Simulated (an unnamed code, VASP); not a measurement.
WSe2: VASP beside the unnamed code

```
W Se
1.0
     3.31794    0.00000    0.00000
    -1.65897    2.87342    0.00000
     0.00000    0.00000   16.65814
W Se
1 2
Direct
  0.00448 0.00897 0.00000
  0.32811 0.65623 0.09979
  0.32811 0.65623 0.90021
```

Change from the starting cell: mode 6 (241.7 1/cm) frozen in, largest displacement -0.030 Å.

Alike in both runs: task single point; functional PBEsol; k mesh 12 × 12 × 2; occupations gaussian, width 0.05 eV; no spin polarisation.

|  | VASP | unnamed code |
| --- | --- | --- |
| version | VASP 6.6.1 | unnamed code |
| potentials or method | VASP PAW PBE potentials, release 64 (W_sv, Se) | scalar-relativistic, plane waves, PAW |
| plane-wave cutoff (eV) | 520 | 420 |
| valence electrons in the cell | 26 | 46 |

```csv
,VASP,unnamed code,unnamed code less VASP
gap on the k mesh at the Fermi level (eV),1.51,1.52,+0.003
least direct gap on the mesh (eV),1.51,1.52,+0.003
rms of the force components (eV/Å),0.424,0.423,-0.0001
```

VASP's potentials were made for PBE, not for PBEsol. Atom by atom the forces differ by 0.027 eV/Å (rms over components). The functional is the same, so the differences come from potentials, cutoffs and numerics. VASP's potentials hold 26 valence electrons a cell and the unnamed code's 46, so a difference there can come from the potentials and not from the codes.

Neither program's run includes spin-orbit coupling.

Run times:

|  | VASP | unnamed code |
| --- | --- | --- |
| wall time | not given | 16 s |
| run on | 1 core | 2 threads |
| processor | AMD EPYC 7R13 | Intel Xeon Platinum 8175M (Skylake/Cascade Lake) |
| launch command | `mpirun -np 1 vasp_std > vasp.out` | `dft run input.yaml --threads 2 --pin off --max-ram 5120MiB --backend cpu --events-out ev --progress --plain --runs-dir out` |

Each time is that of a single run on a shared host, so it is rough. A time includes anything else that the run computed. The unnamed code was a development build.
